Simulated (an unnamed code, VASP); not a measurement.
Two plane-wave programs on MnHg

POSCAR

```
MnHg
1.0
    3.3953534345      0.0000000000      0.0000000000
    0.0000000000      3.3953534345      0.0000000000
    0.0000000000      0.0000000000      3.3953534345
Mn Hg
1 1
Direct
    0.5000000000      0.5000000000      0.5000000000
    0.0000000000      0.0000000000      0.0000000000
```

Contents of INCAR.step1:

```
PREC = Accurate ; ENCUT = 520
ISMEAR = 0 ; SIGMA = 0.1
LREAL = F ; LASPH = T
NELM = 150 ; ISPIN = 2
MAGMOM = 4.64 0 ; LMAXMIX = 4
NBANDS = 24 ; GGA = PE
ALGO = Normal ; EDIFF = 1E-4
LWAVE = T ; LCHARG = F
```

File INCAR.step2:

```
PREC = Accurate ; ENCUT = 520
EDIFF = 1E-6 ; ISMEAR = 0
SIGMA = 0.1 ; LREAL = F
LASPH = T ; NELM = 150
ALGO = Normal ; ISIF = 2
LWAVE = F ; LCHARG = F
ISPIN = 2 ; MAGMOM = 4.64 0
LORBIT = 11 ; LMAXMIX = 4
METAGGA = R2SCAN ; LMIXTAU = T
NBANDS = 24 ; ISTART = 1
```

The input KPOINTS:

```
regular mesh
0
Gamma
  12 12 12
```

Input for the unnamed code:

```yaml
crystal:
  lattice:
    - [3.3953534345, 0.0, 0.0]
    - [0.0, 3.3953534345, 0.0]
    - [0.0, 0.0, 3.3953534345]
  atoms:
    - { symbol: Mn, position: [0.5, 0.5, 0.5], spin: 4.64 }
    - { symbol: Hg, position: [0.0, 0.0, 0.0] }
basis:
  ecutwfc: 500
kpoints:
  mp_grid: { grid: [12, 12, 12] }
hamiltonian:
  xc: r2scan
scf:
  occupations: { method: gaussian, width: 0.1 }
output:
  forces: true
  stress: true
  eigenvalues: true
  populations: true
magnetization:
  spin_polarized: true
```

Alike in both runs: task single point; functional r2SCAN; k mesh 12 × 12 × 12; occupations gaussian, width 0.1 eV; collinear spin.

|  | VASP | unnamed code |
| --- | --- | --- |
| version | VASP 6.6.1 | unnamed code |
| potentials or method | VASP PAW PBE potentials, release 64 (Mn_pv, Hg) | scalar-relativistic, plane waves, PAW |
| plane-wave cutoff (eV) | 520 | 500 |
| valence electrons in the cell | 25 | 35 |

```tsv
	VASP	unnamed code	unnamed code less VASP
gap on the k mesh at the Fermi level (eV)	none	none	-
pressure (GPa)	-3.8	-4.0	-0.20
net moment per atom (μB)	2.14	2.14	+0.001
size of the moment on the site where the two differ most (μB)	4.22	4.31	+0.091
```

VASP's potentials were made for PBE, not for r2SCAN. Site moments also hang on the region over which each program counts them. A gap of «none» marks a metal or a gap that the smearing closes. With one functional, cell and mesh, what is left measures potentials, basis and numerics. VASP's potentials hold 25 valence electrons a cell and the unnamed code's 35, so a difference there can come from the potentials and not from the codes. The unnamed code's warnings: stability check not made.

Neither program's run includes spin-orbit coupling.

Run times:

- unnamed code: 38 s of wall time on 1 thread of an Arm Neoverse V1, started by `dft run input.yaml --threads 1 --pin off --max-ram 2560MiB --backend cpu --events-out ev --progress --plain --runs-dir out`.

Each run was timed once on a host shared with other jobs, which can slow it. A time includes anything else that the run computed. The unnamed code was a development build. These times show the scale of the cost.
